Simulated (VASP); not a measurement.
Here is a VASP 6.6.1 calculation.

Contents of POSCAR:

```
Ni
1.0
    4.0416515177      0.0000000000      0.0000000000
   -2.0208257588      3.5001728875      0.0000000000
    0.0000000000      0.0000000000      2.4283486347
Ni
3
Direct
    1.0000000000      0.0000000000      0.0000000000
    0.3333333333      0.6666666667      0.5000000000
    0.6666666667      0.3333333333      0.5000000000
```

The input INCAR.step1:

```
SYSTEM = Ni
PREC = Accurate
ENCUT = 520
ISMEAR = -1
SIGMA = 0.1
LREAL = .False.
LASPH = .True.
NELM = 60
NBANDS = 22
GGA = PE
ALGO = Normal
EDIFF = 1E-4
LWAVE = .True.
LCHARG = .False.
```

INCAR.step2

```
SYSTEM = Ni
PREC = Accurate
ENCUT = 520
EDIFF = 1E-7
ISMEAR = -1
SIGMA = 0.1
LREAL = .False.
LASPH = .True.
NELM = 60
ALGO = Normal
ISIF = 2
LWAVE = .False.
LCHARG = .False.
METAGGA = R2SCAN
LMIXTAU = .True.
NBANDS = 22
ISTART = 1
```

The input KPOINTS:

```
Automatic mesh
0
Gamma
  10 10 15
  0 0 0
```

Potentials or basis: VASP PAW PBE potentials, release 64 (Ni).

The run is started by

```bash
$ cat potpaw_PBE.64/Ni/POTCAR > POTCAR
$ cp INCAR.step1 INCAR
$ mpirun -np 1 vasp_std > vasp.out
$ cp INCAR.step2 INCAR
$ mpirun -np 1 vasp_std > vasp.out
```

(1) Predict the band gap on the k mesh.

(2) What does it give for the pressure?

Results:

(1) zero (bands 15 and 16 overlap by 0.65 eV).

(2) -13.4 GPa.

Caveat: the cell stands under tension; the PAW data sets were made with another functional, which shifts forces and pressure a little; the run has no spin polarisation.

Cost: the r2SCAN single point behind this (3 atoms in its input) took 5.8 min of wall time on one MPI rank of Intel Xeon Platinum 8259CL (Skylake/Cascade Lake). The host was shared, so the time is rough.
